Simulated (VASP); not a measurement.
LaB6: phonons with PBE+D3(BJ)

Crystal: LaB6.

```xyz
7
Lattice="4.1238 0.0000 0.0000 0.0000 4.1238 0.0000 0.0000 0.0000 4.1238" Properties=species:S:1:pos:R:3 pbc="T T T"
La    0.0000    0.0000    0.0000
B     0.8228    2.0619    2.0619
B     2.0619    0.8228    2.0619
B     3.3010    2.0619    2.0619
B     2.0619    3.3010    2.0619
B     2.0619    2.0619    0.8228
B     2.0619    2.0619    3.3010
```

| Property | Result |
| --- | --- |
| Program | VASP 6.6.1 |
| Task | phonons |
| Functional | PBE |
| Dispersion | D3(BJ) |
| Potentials or basis | VASP PAW PBE potentials, release 64 (La, B) |
| Cutoff | 520 eV |
| k mesh | 8 × 8 × 8 |
| Occupations | fermi-dirac, width 0.15 eV |
| Spin | no spin polarisation |
| Dipole correction | no |
| Further INCAR settings | ALGO = Normal; EDIFF = 1e-08; NBANDS = 24; IBRION = 6; POTIM = 0.015; NSW = 1 |

- Highest phonon frequency at Γ: 1298 cm⁻¹
- Dispersion energy per atom: -0.264 eV

Phonon frequencies in cm⁻¹ (negative: imaginary):
```
              q point                                                                       frequencies
(0.000, 0.000, 0.000)  0 0 0 190 190 190 520 520 520 570 570 570 705 705 705 866 866 866 1143 1143 1298
```

Run time: 9.5 min on 1 thread of Intel(R) Xeon(R) Platinum 8488C (Sapphire Rapids) (shared host), peak memory 0.53 GiB.
